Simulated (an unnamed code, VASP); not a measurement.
**One calculation of NaH, two programs**

Contents of INCAR:

```
  PREC = Accurate
  ENCUT = 500
  EDIFF = 1E-6
  ISMEAR = 0
  SIGMA = 0.1
  LREAL = F
  LASPH = T
  NELM = 120
  ALGO = Normal
  ISIF = 2
  LWAVE = F
  LCHARG = T
  GGA = PE
  LELF = T
  LVHAR = T
  NBANDS = 11
  GGA_COMPAT = F
```

Contents of KPOINTS:

```
Automatic mesh
0
Gamma
  6 6 6
```

Contents of POSCAR:

```
NaH
1.0
    3.0897821273      0.0000000000      0.0000000000
    0.0000000000      3.0897821273      0.0000000000
    0.0000000000      0.0000000000      3.0897821273
Na H
1 1
Direct
    0.0000000000      0.0000000000      0.0000000000
    0.5000000000      0.5000000000      0.5000000000
```

Input for the unnamed code:

```yaml
crystal:
  lattice:
    - [3.0897821273, 0.0, 0.0]
    - [0.0, 3.0897821273, 0.0]
    - [0.0, 0.0, 3.0897821273]
  atoms:
    - { symbol: Na, position: [0.0, 0.0, 0.0] }
    - { symbol: H, position: [0.5, 0.5, 0.5] }
basis:
  ecutwfc: 420
kpoints:
  mp_grid: { grid: [6, 6, 6] }
hamiltonian:
  xc: pbe
scf:
  occupations: { method: gaussian, width: 0.1 }
output:
  forces: true
  stress: true
  eigenvalues: true
```

Alike in both runs: task single point; functional PBE; k mesh 6 × 6 × 6; occupations gaussian, width 0.1 eV; no spin polarisation.

```csv
,VASP,unnamed code
version,VASP 6.6.1,unnamed code
potentials or method,"VASP PAW PBE potentials, release 64 (Na_pv, H), cutoff 500 eV","scalar-relativistic, plane waves, PAW"
valence electrons in the cell,8,10
```

```csv
,VASP,unnamed code,unnamed code less VASP
gap on the k mesh at the Fermi level (eV),1.03,1.03,+0.002
least direct gap on the mesh (eV),4.06,4.06,+0.004
pressure (GPa),-2.4,-2.4,+0.08
```

VASP's potentials hold 8 valence electrons a cell and the unnamed code's 10, so a difference there can come from the potentials and not from the codes.

Time and hardware:

|  | unnamed code | VASP |
| --- | --- | --- |
| wall time | 1.4 s | not given |
| run on | 1 thread | 1 core |
| processor | not recorded | Intel Xeon Platinum 8259CL (Skylake/Cascade Lake) |
| launch command | `dft run input.yaml --threads 1 --pin off --max-ram 1331MiB --backend cpu --events-out ev --progress --plain --runs-dir out` | `mpirun -np 1 vasp_std > vasp.out` |

Each time is that of a single run on a shared host, so it is rough. A run may also have computed things that aren't shown. The unnamed code was a development build. These times show the scale of the cost.
